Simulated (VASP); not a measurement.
Set up this calculation in VASP 6.6.1, as the native input.

```yaml
Task: single point
Functional: PBE
Dispersion: D4
Potentials_or_basis: VASP PAW PBE potentials, release 64 (Te, Mo_sv)
Cutoff: 520 eV
k_mesh: 3 × 6 × 2
Occupations: fermi-dirac, width 0.05 eV
Spin: no spin polarisation
Dipole_correction: no
Further_INCAR_settings: ALGO = Normal; EDIFF = 1e-06; NBANDS = 64
```

The structure of Te2Mo lies in POSCAR:

```
Te2Mo
1.0
    6.3414485992      0.0000000000     -0.0184527758
    0.0000000000      3.4697975687      0.0000000000
   -0.9888164331      0.0000000000     13.3149751221
Te Mo
8 4
Direct
    0.9475164011      0.7500000000      0.6069698491
    0.0524835989      0.2500000000      0.3930301509
    0.9004861195      0.2500000000      0.8453232287
    0.0995138805      0.7500000000      0.1546767713
    0.4099059291      0.7500000000      0.8933143534
    0.5900940709      0.2500000000      0.1066856466
    0.4439838693      0.2500000000      0.6540945813
    0.5560161307      0.7500000000      0.3459054187
    0.8174781071      0.7500000000      0.9924318674
    0.1825218929      0.2500000000      0.0075681326
    0.6804614151      0.2500000000      0.4938162316
    0.3195385849      0.7500000000      0.5061837684
```

One way to write it, as run:

INCAR

```
SYSTEM = Te2Mo
ALGO = Normal ; EDIFF = 1E-6
ENCUT = 520 ; GGA = PE
ISIF = 2 ; ISMEAR = -1
IVDW = 13 ; LASPH = .True.
LCHARG = .True. ; LELF = .True.
LREAL = .False. ; LVHAR = .True.
LWAVE = .False. ; NBANDS = 64
NELM = 60 ; PREC = Accurate
SIGMA = 0.05
```

KPOINTS

```
k-points
0
Gamma
  3 6 2
  0 0 0
```

Potentials or basis: VASP PAW PBE potentials, release 64 (Te, Mo_sv).

Launch:

```bash
$ cat potpaw_PBE.64/Te/POTCAR potpaw_PBE.64/Mo_sv/POTCAR > POTCAR
$ mpirun -np 1 vasp_std > vasp.out
```

Results of the run:

```yaml
Pressure: 0.0 GPa
Largest_force: 0.027 eV/Å
Band_gap_on_the_k_mesh: zero (bands 52 and 53 overlap by 0.37 eV)
Dispersion_energy_per_atom: -0.571 eV
```

Caveat: spin-orbit coupling is left out, which moves the levels of the heavy elements.

Wall time 10 min on 1 thread of Intel(R) Xeon(R) Platinum 8259CL CPU @ 2.50GHz (Skylake/Cascade Lake), on a shared host, peak memory 0.48 GiB.
